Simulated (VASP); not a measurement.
MgO:

```
Mg O
1.0
     0.00000    2.12680    2.12680
     2.12680    0.00000    2.12680
     2.12680    2.12680    0.00000
Mg O
1 1
Direct
  0.00000 0.00000 0.00000
  0.50000 0.50000 0.50000
```

Base run:

| Quantity | Value |
| --- | --- |
| Program | VASP 6.6.1 |
| Functional | PBE |
| Potentials or basis | VASP PAW PBE potentials, release 64 (Mg, O) |
| Cutoff | 600 eV |
| k mesh | 11 × 11 × 11 |
| Occupations | fermi-dirac, width 0.01 eV |
| Spin | no spin polarisation |

Its results: band gap on the k mesh 4.45 eV; pressure -1.0 GPa.

Problem. The run is repeated on the same cell with these changes: functional from PBE to r2SCAN; cutoff from 600 eV to 660 eV. What comes out?

Solution. Band gap on the k mesh 5.32 eV; pressure -6.8 GPa.

Caveats: the cell stands under tension (at least some runs); the PAW data sets were made with another functional, which shifts forces and pressure a little (at least some runs).

Wall times with 2 atoms in the input: PBE single point, 11 s; r2SCAN single point, 2.4 min. They ran on one MPI rank of Intel Xeon 8259CL. Launch command: `mpirun -np 1 vasp_std > vasp.out`. This isn't a like-for-like benchmark. The hosts were shared with other jobs.
